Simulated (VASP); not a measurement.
Write the native input for VASP 6.6.1 that does the following.

| Property | Result |
| --- | --- |
| Task | single point |
| Functional | PBEsol |
| Potentials or basis | VASP PAW PBE potentials, release 64 (Zn) |
| Cutoff | 500 eV |
| k mesh | 9 × 9 × 9 |
| Occupations | methfessel-paxton, width 0.05 eV |
| Spin | no spin polarisation |
| Dipole correction | no |
| Further INCAR settings | ALGO = Normal; EDIFF = 1e-06; NBANDS = 12 |

The structure of Zn lies in POSCAR:

```
Zn
1.0
   -1.5295899464      1.5295899464      1.5295899464
    1.5295899464     -1.5295899464      1.5295899464
    1.5295899464      1.5295899464     -1.5295899464
Zn
1
Direct
    0.0000000000      0.0000000000      0.0000000000
```

This isn't the form of Zn at room conditions, which is hcp.

The input as run:

INCAR

```
SYSTEM = Zn
ALGO = Normal
EDIFF = 1E-6
ENCUT = 500
GGA = PS
GGA_COMPAT = .FALSE.
ISIF = 2
ISMEAR = 1
LASPH = .TRUE.
LCHARG = .FALSE.
LREAL = .FALSE.
LWAVE = .FALSE.
NBANDS = 12
NELM = 120
PREC = Accurate
SIGMA = 0.05
```

KPOINTS

```
k-points
0
G
  9 9 9
  0 0 0
```

Potentials or basis: VASP PAW PBE potentials, release 64 (Zn).

Run with:

```bash
$ cat potpaw_PBE.64/Zn/POTCAR > POTCAR
$ mpirun -np 1 vasp_std > vasp.out
```

Results of the run:

```json
{"Pressure": "0.6 GPa", "Band gap on the k mesh": "zero (bands 6 and 7 overlap by 3.56 eV)"}
```

Caveat: the PAW data sets were made with another functional, which shifts forces and pressure a little.

It took 4.1 s on 1 thread of Intel(R) Xeon(R) Processor (Emerald Rapids) (shared host), peak memory 0.12 GiB.
